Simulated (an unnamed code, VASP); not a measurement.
**MgSe in VASP and in the unnamed code**

```
CELL_PARAMETERS angstrom
4.25520 0.00000 0.00000
-2.12760 3.68511 0.00000
0.00000 0.00000 6.84877
ATOMIC_POSITIONS crystal
Mg 0.66667 0.33333 0.49860
Mg 0.33333 0.66667 0.99860
Se 0.66667 0.33333 0.87640
Se 0.33333 0.66667 0.37640
```

Alike in both runs: functional PBE; k mesh 4 × 4 × 2; occupations gaussian, width 0.15 eV; no spin polarisation.

The unnamed code relaxed the structure, and its values are those at the end. VASP's run is a single point on that final structure, the one shown.

|  | VASP | unnamed code |
| --- | --- | --- |
| version | VASP 6.6.1 | unnamed code |
| potentials or method | VASP PAW PBE potentials, release 64 (Mg, Se), cutoff 600 eV | scalar-relativistic, plane waves, PAW |
| valence electrons in the cell | 16 | 52 |

VASP gave:

| Quantity | Value |
| --- | --- |
| gap on the k mesh at the Fermi level (eV) | 2.57 |
| least direct gap on the mesh (eV) | 2.57 |
| pressure (GPa) | 0.1 |
| rms of the force components (eV/Å) | 0.027 |

Q: What did the unnamed code give for the same quantities?

A: gap on the k mesh at the Fermi level (eV): 2.58; least direct gap on the mesh (eV): 2.58; pressure (GPa): 0.2; rms of the force components (eV/Å): 0.027.

With one functional, cell and mesh, what is left measures potentials, basis and numerics. VASP's potentials hold 16 valence electrons a cell and the unnamed code's 52, so a difference there can come from the potentials and not from the codes.

The k mesh is coarse, so the values compare programs but aren't converged.

Time and hardware:

|  | VASP | unnamed code |
| --- | --- | --- |
| wall time | not given | 3 s |
| run on | 1 core | 1 thread |
| processor | Intel Xeon Platinum 8259CL (Skylake/Cascade Lake) | AMD EPYC 9R45 (Zen 5) |
| launch command | `mpirun -np 1 vasp_std > vasp.out` | `dft run input.yaml --threads 1 --pin off --max-ram 2560MiB --backend cpu --events-out ev --progress --plain --runs-dir out` |

Each time is that of a single run on a shared host, so it is rough. The unnamed code's time covers its whole relaxation, of 3 steps. The unnamed code was a development build. These times show the scale of the cost.
